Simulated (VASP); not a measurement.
Runs of VASP 6.6.1 on Si. The structure is that of space group Fd-3m (No. 227), or close to it. The cells are those of the table. 

| cell | k mesh | smearing | gap on the mesh (eV) | pressure (GPa) |
| --- | --- | --- | --- | --- |
| a = 3.851 Å, angles 60.0°, 2 atoms | 10 × 10 × 10 | fermi-dirac 0.1 eV | 0.79 | -0.3 |
| a = 3.850 Å, angles 60.0°, 2 atoms | 6 × 6 × 6 | fermi-dirac 0.05 eV | (a) | (b) |
| a = 3.851 Å, angles 60.0°, 2 atoms | 10 × 10 × 10 | fermi-dirac 0.3 eV | (c) | -0.4 |
| a = 3.851 Å, angles 60.0°, 2 atoms | 10 × 10 × 10 | fermi-dirac 0.6 eV | 0.82 | -0.1 |

Alike in all rows: task single point; level r2SCAN; potentials or basis VASP PAW PBE potentials, release 64 (Si); no spin polarisation; cutoff (eV) 550.

Question: Fill in the values left out.

Answer: (a) 0.93; (b) -0.2; (c) 0.80.

Caveats: the PAW data sets were made with another functional, which shifts forces and pressure a little; so wide a smearing shifts energies and pressures (at least some runs).

A k mesh can miss the band edges.

Timing: 4 timed runs behind this (r2SCAN single point; inputs of 2 atoms) needed 64 to 98 s of wall time each, on one MPI rank of Intel Xeon 8481C. Launch command: `mpirun -np 1 vasp_std > vasp.out`. The hosts were shared with other jobs.
